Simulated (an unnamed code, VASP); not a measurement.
## Two plane-wave programs on ZrSe2

The input INCAR:

```
PREC = Accurate ; ENCUT = 400
EDIFF = 1E-6 ; ISMEAR = 0
SIGMA = 0.05 ; LREAL = False
LASPH = True ; NELM = 120
ALGO = Normal ; ISIF = 2
LWAVE = False ; LCHARG = False
LDIPOL = True ; IDIPOL = 3
DIPOL = 0.5 0.5 0.397 ; GGA = PE
IVDW = 12 ; NBANDS = 33
GGA_COMPAT = False ; NELMDL = -8
```

File KPOINTS:

```
Automatic mesh
0
Gamma
  9 9 1
```

POSCAR

```
ZrSe2
1.0
    3.7546299766      0.0000000000      0.0000000000
   -1.8773149883      3.2516049415      0.0000000000
    0.0000000000      0.0000000000     23.8752162752
Se Zr
4 2
Direct
    0.6666666667      0.3333333333      0.1884799680
    0.3333333333      0.6666666667      0.3219911413
    0.8333333333      1.0000000000      0.4710997382
    0.5000000000      1.3333333333      0.6046109115
    0.0000000000      0.0000000000      0.2552355547
    0.1666666667      0.6666666667      0.5378553249
```

Input for the unnamed code:

```yaml
crystal:
  lattice:
    - [3.7546299766, 0.0, 0.0]
    - [-1.8773149883, 3.2516049415, 0.0]
    - [0.0, 0.0, 23.8752162752]
  atoms:
    - { symbol: Se, position: [0.6666666667, 0.3333333333, 0.188479968] }
    - { symbol: Zr, position: [0.0, 0.0, 0.2552355547] }
    - { symbol: Se, position: [0.3333333333, 0.6666666667, 0.3219911413] }
    - { symbol: Se, position: [0.8333333333, 1.0, 0.4710997382] }
    - { symbol: Zr, position: [0.1666666667, 0.6666666667, 0.5378553249] }
    - { symbol: Se, position: [0.5, 1.3333333333, 0.6046109115] }
basis:
  ecutwfc: 420
kpoints:
  mp_grid: { grid: [9, 9, 1] }
hamiltonian:
  xc: pbe
  pseudopotentials: { kind: paw, paw: { folder: soft_1 } }
  dispersion: d3bj
scf:
  occupations: { method: gaussian, width: 0.05 }
output:
  forces: true
  eigenvalues: true
efield:
  axis: 3
  dipole_correction: true
  ramp_width: 0.04
```

Alike in both runs: task single point; functional PBE; dispersion D3(BJ); k mesh 9 × 9 × 1; occupations gaussian, width 0.05 eV; no spin polarisation.

```csv
,VASP,unnamed code
version,VASP 6.6.1,unnamed code
potentials or method,"VASP PAW PBE potentials, release 64 (Se, Zr_sv)","scalar-relativistic, plane waves, PAW"
plane-wave cutoff (eV),400,420
valence electrons in the cell,48,88
```

|  | VASP | unnamed code | unnamed code less VASP |
| --- | --- | --- | --- |
| gap on the k mesh at the Fermi level (eV) | 0.30 | 0.30 | +0.001 |
| least direct gap on the mesh (eV) | 1.07 | 1.08 | +0.002 |
| rms of the force components (eV/Å) | 0.032 | 0.026 | -0.0054 |

VASP's potentials hold 48 valence electrons a cell and the unnamed code's 88, so a difference there can come from the potentials and not from the codes.

Run times:

|  | unnamed code | VASP |
| --- | --- | --- |
| wall time | 83 s | not given |
| run on | 1 thread | 1 core |
| processor | Arm Neoverse V1 | virtual AMD Turin |
| launch command | `dft run input.yaml --threads 1 --pin off --max-ram 3072MiB --backend cpu --events-out ev --progress --plain --runs-dir out` | `mpirun -np 1 vasp_std > vasp.out` |

Each time is that of a single run on a host shared with other jobs, which can slow it. A run may also have computed things that aren't shown. The unnamed code was a development build. These times show the scale of the cost.
